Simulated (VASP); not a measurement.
Write the native input for VASP 6.6.1 that does the following.

```yaml
Task: single point
Functional: PBE
Potentials_or_basis: VASP PAW PBE potentials, release 64 (O, Ti_sv, Ru_pv, B)
Cutoff: 520 eV
k_mesh: 5 × 5 × 4, shifted
Occupations: fermi-dirac, width 0.0114 eV
Spin: collinear spin, ferromagnetic start
Starting_moments: "[0.0, 0.0, 0.0, 0.0, 0.0, 0.0, 1.0, 2.0, 0.0, 0.0] μB"
Hubbard_terms: Ru d U = 0.56 eV, Ti d U = 1.38 eV
Dipole_correction: no
Further_INCAR_settings: ALGO = Normal; EDIFF = 1e-06; NBANDS = 49
```

The structure of TiB2RuO6 (a cell with a defect) lies in POSCAR:

```
TiB2RuO6
1.0
    2.3076670000      4.1186490000      0.0621270000
   -2.3598440000      4.1487730000      0.0448350000
    0.0358350000     -2.6899410000      4.9392930000
O Ti Ru B
6 1 1 2
Direct
    0.9199940000      0.2612540000      0.7483150000
    0.5296480000      0.9558860000      0.7561800000
    0.2218360000      0.5589190000      0.7318720000
    0.0403730000      0.7942610000      0.2474880000
    0.4299370000      0.0292270000      0.2433330000
    0.7613890000      0.4787940000      0.2612660000
    0.9994000000      0.9967490000      0.9818410000
    0.5085820000      0.4844950000      0.5014430000
    0.2628460000      0.2465430000      0.7332140000
    0.7419290000      0.7712940000      0.2639240000
```

The input as run:

INCAR

```
SYSTEM = TiB2RuO6
PREC = Accurate
ENCUT = 520
EDIFF = 1E-6
ISMEAR = -1
SIGMA = 0.0114
LREAL = .False.
LASPH = .True.
NELM = 150
ALGO = Normal
ISIF = 2
LWAVE = .False.
LCHARG = .False.
ISPIN = 2
MAGMOM = 0 0 0 0 0 0 1 2 0 0
LORBIT = 11
LMAXMIX = 4
LDAU = .True.
LDAUTYPE = 2
LDAUL = -1 2 2 -1
LDAUU = 0 1.38 0.56 0
LDAUJ = 0 0 0 0
LDAUPRINT = 1
GGA = PE
NBANDS = 49
```

KPOINTS

```
Automatic mesh
0
Gamma
  5 5 4
  0.5 0 0
```

Potentials or basis: VASP PAW PBE potentials, release 64 (O, Ti_sv, Ru_pv, B).

Command:

```console
$ cat potpaw_PBE.64/O/POTCAR potpaw_PBE.64/Ti_sv/POTCAR potpaw_PBE.64/Ru_pv/POTCAR potpaw_PBE.64/B/POTCAR > POTCAR
$ mpirun -np 1 vasp_std > vasp.out
```

It gave:

- Pressure: -1.5 GPa
- Largest force: 3.843 eV/Å
- Band gap on the k mesh: 0.17 eV
- Net moment: 0.00 μB per cell
- Valence electrons inside the program's atomic spheres: O 5.06, 5.17, 5.14, 5.15; Ti 10.04; Ru 12.45; B 2.01, 2.13

Run time: 12 min on 1 thread of Intel(R) Xeon(R) Platinum 8259CL CPU @ 2.50GHz (Skylake/Cascade Lake), with other jobs on the host, peak memory 0.51 GiB.
